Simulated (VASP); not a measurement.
# Fe (Fd-3m) in VASP: notebook, part 2 of 2

VASP 6.6.1.

## (5) Single point, BLYP (volume scaled by 0.96)

Contents of INCAR:

```
PREC = Accurate
ENCUT = 600
EDIFF = 1E-6
ISMEAR = -1
SIGMA = 0.1
LREAL = F
LASPH = T
NELM = 120
ALGO = Normal
ISIF = 2
LWAVE = F
LCHARG = T
GGA = B5
ALDAX = 1.0
AGGAX = 1.0
AGGAC = 1.0
ALDAC = 0.0
LELF = T
LVHAR = T
NBANDS = 23
GGA_COMPAT = F
```

Contents of KPOINTS:

```
Automatic mesh
0
Gamma
  12 12 12
```

Contents of POSCAR:

```
Fe
1.0
    0.0000000000      2.4383170422      2.4383170422
    2.4383170422      0.0000000000      2.4383170422
    2.4383170422      2.4383170422      0.0000000000
Fe
2
Direct
    0.1250000000      0.1250000000      0.1250000000
    0.8750000000      0.8750000000      0.8750000000
```

Potentials or basis: VASP PAW PBE potentials, release 64 (Fe_sv).

The run is started by

```bash
> cat potpaw_PBE.64/Fe_sv/POTCAR > POTCAR
> mpirun -np 1 vasp_std > vasp.out
```

OUTCAR:

```text
PREC = Accurate
   ENCUT = 600
   EDIFF = 1E-6
   ISMEAR = -1
   LREAL = F
   LASPH = T
   NELM = 120
   ISIF = 2
   GGA = B5

 ion  position               nearest neighbor table
   1  0.125  0.125  0.125-   2 2.11   2 2.11   2 2.11   2 2.11
   2  0.875  0.875  0.875-   1 2.11   1 2.11   1 2.11   1 2.11

  LATTYP: Found a face centered cubic cell.
 ALAT       =     4.8766340844

  Lattice vectors:

 A1 = (   0.0000000000,   2.4383170422,   2.4383170422)
 A2 = (   2.4383170422,   0.0000000000,   2.4383170422)
 A3 = (   2.4383170422,   2.4383170422,   0.0000000000)

Analysis of symmetry for initial positions (statically):
=====================================================================
 Subroutine PRICEL returns:
 Original cell was already a primitive cell.

 Routine SETGRP: Setting up the symmetry group for a
 face centered cubic supercell.

 Subroutine GETGRP returns: Found 48 space group operations
 (whereof 12 operations were pure point group operations)
 out of a pool of 48 trial point group operations.

The static configuration has the point symmetry D_3d.
 The point group associated with its full space group is O_h .

Analysis of symmetry for dynamics (positions and initial velocities):
=====================================================================
 Subroutine PRICEL returns:
 Original cell was already a primitive cell.

 Routine SETGRP: Setting up the symmetry group for a
 face centered cubic supercell.

 Subroutine GETGRP returns: Found 48 space group operations
 (whereof 12 operations were pure point group operations)
 out of a pool of 48 trial point group operations.

The dynamic configuration has the point symmetry D_3d.
 The point group associated with its full space group is O_h .

 Subroutine INISYM returns: Found 48 space group operations
[... 103 lines left out ...]
   ISIF   =      2    stress and relaxation
   ISYM   =      2    0-nonsym 1-usesym 2-fastsym
   POTIM  = 0.5000    time-step for ionic-motion
   TEBEG  =    0.0;   TEEND  =   0.0 temperature during run
   PSTRESS=    0.0 pullay stress
   NELECT =      32.0000    total number of electrons
   NUPDOWN=      -1.0000    fix difference up-down
   EMIN   =  10.00;   EMAX   =-10.00  energy-range for DOS
   EFERMI =   0.00;   METHOD = LEGACY
   ISMEAR =    -1;   SIGMA  =   0.10  broadening in eV -4-tet -1-fermi 0-gaus
   EFERMI_NEDOS =   21; number of points for ismear=-14 and -15
   IALGO  =     38    algorithm
   IMIX   =      4    mixing-type and parameters
     AMIX     =   0.40;   BMIX     =  1.00
     AMIX_MAG =   1.60;   BMIX_MAG =  1.00
  volume/ion in A,a.u.               =      14.50        97.83
  Fermi-wavevector in a.u.,A,eV,Ry     =   1.691835  3.197104 38.944029  2.862305
  Thomas-Fermi vector in A             =   2.773530
   LORBIT       =      0    0 simple, 1 ext, 2 COOP (PROOUT), +10 PAW based schemes
   GGA     = B5    functional components
   LHFCALC =     F    Hartree Fock is set to
   AEXX    =    0.0000 exact exchange contribution
   IVDW    =     0    specifies the selected vdW correction
   LEPSILON=     F    determine dielectric tensor
   LRPA    =     F    only Hartree local field effects (RPA)
 non-spin polarized calculation
  energy-cutoff  :      600.00
  volume of cell :       28.99
 maximum number of plane-waves:       982
   NGX = 13   NGY = 13   NGZ = 13

 number of electron      31.9999985 magnetization

 Free energy of the ion-electron system (eV)
  ---------------------------------------------------
  ext. energy  EPLUGINS =         0.00000000
  ---------------------------------------------------
  free energy    TOTEN  =       -12.69411589 eV

  energy without entropy =      -12.61105388  energy(sigma->0) =      -12.65258488

 E-fermi :   8.9809     XC(G=0): -11.3447

 val. band max:        8.9702963177   @ k =   0.4167   0.3333   0.0000
 cond. band min:       8.9968519191   @ k =   0.5000   0.1667   0.0000
 fundamental gap:      0.0265556014
 Fermi energy:         8.9808689709

 k-point     1 :       0.0000    0.0000    0.0000
  band No.  band energies     occupation
      1     -77.7195      2.00000
      2     -77.3199      2.00000
      3     -44.1421      2.00000
      4     -44.1421      2.00000
      5     -44.1421      2.00000
      6     -43.5447      2.00000
[... 613 lines left out ...]
     22      18.3887      0.00000
     23      21.2892      0.00000

 [... further k-points ...]
[... 5 lines left out ...]
  --------------------------------------------------------------------------------------
  -------------------------------------------------------------------------------------
  Total        0.7079134      0.7079134      0.7079134      0.0000000      0.0000000      0.0000000
  in kB       39.1192214     39.1192214     39.1192214      0.0000000      0.0000000      0.0000000
  external PRESSURE =      39.1192214 kB  Pullay stress =       0.0000000 kB

 VOLUME and BASIS-vectors are now :
 -----------------------------------------------------------------------------
  energy-cutoff  :      600.00
  volume of cell :       28.99
      direct lattice vectors                 reciprocal lattice vectors
     0.000000000  2.438317042  2.438317042    -0.205059470  0.205059470  0.205059470
     2.438317042  0.000000000  2.438317042     0.205059470 -0.205059470  0.205059470
     2.438317042  2.438317042  0.000000000     0.205059470  0.205059470 -0.205059470

 POSITION                                       TOTAL-FORCE (eV/Angst)
 -----------------------------------------------------------------------------------
      0.60958      0.60958      0.60958        -0.000000     -0.000000     -0.000000
      4.26705      4.26705      4.26705         0.000000      0.000000      0.000000
 -----------------------------------------------------------------------------------
    total drift:                                0.000000      0.000000     -0.000000

  FREE ENERGIE OF THE ION-ELECTRON SYSTEM (eV)
  ---------------------------------------------------
  free  energy   TOTEN  =       -12.6941158887 eV

  energy  without entropy=      -12.6110538785  energy(sigma->0) =      -12.65258488
```

OSZICAR:

```text
N       E                     dE             d eps       ncg     rms          rms(c)
DAV:   1     0.711968375993E+03    0.71197E+03   -0.21817E+04  3312   0.239E+03
DAV:   2     0.385514732715E+02   -0.67342E+03   -0.65170E+03  3312   0.809E+02
DAV:   3    -0.121192640929E+02   -0.50671E+02   -0.48695E+02  3853   0.272E+02
DAV:   4    -0.140045465316E+02   -0.18853E+01   -0.18802E+01  3689   0.713E+01
DAV:   5    -0.140826623686E+02   -0.78116E-01   -0.78109E-01  3947   0.130E+01    0.122E+01
DAV:   6    -0.131413625318E+02    0.94130E+00   -0.11973E+01  3949   0.617E+01    0.635E+00
DAV:   7    -0.126955298705E+02    0.44583E+00   -0.20107E+00  3755   0.286E+01    0.143E+00
DAV:   8    -0.126950447803E+02    0.48509E-03   -0.39585E-02  3891   0.286E+00    0.780E-01
DAV:   9    -0.126941311693E+02    0.91361E-03   -0.61422E-03  4325   0.114E+00    0.808E-02
DAV:  10    -0.126941141476E+02    0.17022E-04   -0.39272E-04  3789   0.372E-01    0.304E-02
DAV:  11    -0.126941152034E+02   -0.10559E-05   -0.61335E-05  3578   0.134E-01    0.877E-03
DAV:  12    -0.126941158887E+02   -0.68524E-06   -0.38642E-06  3425   0.373E-02
   1 F= -.12694116E+02 E0= -.12652585E+02  d E =-.830620E-01
```

Run time: 39 s. Hardware: 1 thread of AMD EPYC 9R45 (Zen 5), shared host; peak memory 0.15 GiB.

Results:

| Item | Value |
| --- | --- |
| Free energy | -12.6941 eV |
| Pressure | 3.9 GPa |
| Band gap on the k mesh | zero (band 16 reaches 9.23 eV, above the bottom of band 17 at 8.56 eV) |

Levels at points of the mesh, in eV from the Fermi level:
```
           k point  band 12  band 13  band 14  band 15  band 16  band 17  band 18  band 19  band 20  band 21
(0.00, 0.00, 0.00)    -2.44    -2.44    -2.44    -0.41    -0.41    -0.41     1.23     1.23    14.37    14.37
(0.50, 0.00, 0.00)    -2.61    -2.47    -2.47    -0.96     0.16     0.16     0.97     0.97     2.47    10.70
(0.50, 0.50, 0.00)    -2.39    -1.37    -1.37    -0.75    -0.75     1.18     1.18     2.79     2.79     5.46
```

Caveat: the PAW data sets were made with another functional, which shifts forces and pressure a little; the run has no spin polarisation.

## (6) Overview

```tsv
potentials or basis	cell	cutoff (eV)	second run	gap on the mesh (eV)	pressure (GPa)
VASP PAW PBE potentials, release 64 (Fe)	a = 3.630 Å, angles 60.0°, 2 atoms	520	-	none	-12.3
VASP PAW PBE potentials, release 64 (Fe_sv)	a = 3.350 Å, angles 60.0°, 2 atoms	600	valence_matched	none	21.0
VASP PAW PBE potentials, release 64 (Fe_sv)	a = 3.400 Å, angles 60.0°, 2 atoms	600	valence_matched	none	11.5
VASP PAW PBE potentials, release 64 (Fe_sv)	a = 3.448 Å, angles 60.0°, 2 atoms	600	valence_matched	none	3.9
```

Alike in all rows: task single point; level BLYP; no spin polarisation; k mesh 12 × 12 × 12; smearing fermi-dirac 0.1 eV.

Caveats: the PAW data sets were made with another functional, which shifts forces and pressure a little; the run has no spin polarisation.

Absolute energies hang on the potentials; compare differences alone.
